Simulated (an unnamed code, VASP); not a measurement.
Two plane-wave programs on KCl

```
CELL_PARAMETERS angstrom
0.00000 3.19740 3.19740
3.19740 0.00000 3.19740
3.19740 3.19740 0.00000
ATOMIC_POSITIONS crystal
K 0.00000 0.00000 0.00000
Cl 0.50000 0.50000 0.50000
```

Alike in both runs: task single point; functional PBEsol; k mesh 6 × 6 × 6; occupations gaussian, width 0.02 eV; no spin polarisation.

```csv
,VASP,unnamed code
version,VASP 6.6.1,unnamed code
potentials or method,"VASP PAW PBE potentials, release 64 (K_sv, Cl), cutoff 500 eV","scalar-relativistic, plane waves, PAW"
valence electrons in the cell,16,16
```

|  | VASP | unnamed code | unnamed code less VASP |
| --- | --- | --- | --- |
| gap on the k mesh at the Fermi level (eV) | 4.88 | 4.88 | +0.004 |
| least direct gap on the mesh (eV) | 4.88 | 4.88 | +0.004 |
| pressure (GPa) | -1.1 | -1.1 | -0.01 |

VASP's potentials were made for PBE, not for PBEsol. The functional is the same, so the differences come from potentials, cutoffs and numerics.

Run times:

- unnamed code: 2.6 s of wall time on 1 thread (processor not recorded), started by `dft run input.yaml --threads 1 --pin off --max-ram 1331MiB --backend cpu --events-out ev --progress --plain --runs-dir out`.

Each time is that of a single run on a host shared with other jobs, which can slow it. A time includes anything else that the run computed. The unnamed code was a development build.
